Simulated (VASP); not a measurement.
Crystal: TaTe.

```
CELL_PARAMETERS angstrom
3.41847 0.00000 0.00000
0.00000 3.41847 0.00000
0.00000 0.00000 3.41847
ATOMIC_POSITIONS crystal
Ta 0.50000 0.50000 0.50000
Te 0.00000 0.00000 0.00000
```

- Program: VASP 6.6.1
- Task: relaxation of cell and atoms
- Functional: PBE
- Potentials or basis: VASP PAW PBE potentials, release 64 (Ta_pv, Te)
- Cutoff: 500 eV
- k mesh: 16 × 16 × 16
- Occupations: gaussian, width 0.1 eV
- Spin: no spin polarisation
- Hubbard terms: Ta d U = 3.0 eV

At the start: pressure 4.4 GPa; volume 19.97 Å³/atom.

Task: How do energy, volume and symmetry change on relaxing?

Result: Over 3 steps the energy falls by 7.9 meV/atom and the volume is 20.58 Å³/atom (+3.0 %); space group Pm-3m (No. 221, to 0.1 Å) before and after.

Step by step:
```csv
step,energy change (eV),largest force (eV/Å),pressure (GPa),volume (Å³)
1,0.0000,0.0000,4.38,39.95
2,0.0240,0.0000,-5.97,43.19
3,-0.0159,0.0000,-0.04,41.16
```

Final structure:
```xyz
2
Lattice="3.4527 0.0000 0.0000 0.0000 3.4527 0.0000 0.0000 0.0000 3.4527" Properties=species:S:1:pos:R:3 pbc="T T T"
Ta    1.7264    1.7264    1.7264
Te    0.0000    0.0000    0.0000
```

Caveat: an odd number of electrons without spin polarisation forces a metal; a magnetic or distorted state may lie lower; U without spin polarisation on a metal has little footing; the U is typed as a test and isn't derived for this compound.

The PBE+U cell relaxation behind this (2 atoms in its input) needed 3.3 min (wall time) on one MPI rank of virtual AMD Turin. Command: `mpirun -np 1 vasp_std > vasp.out`. The host was shared, so the time is rough.
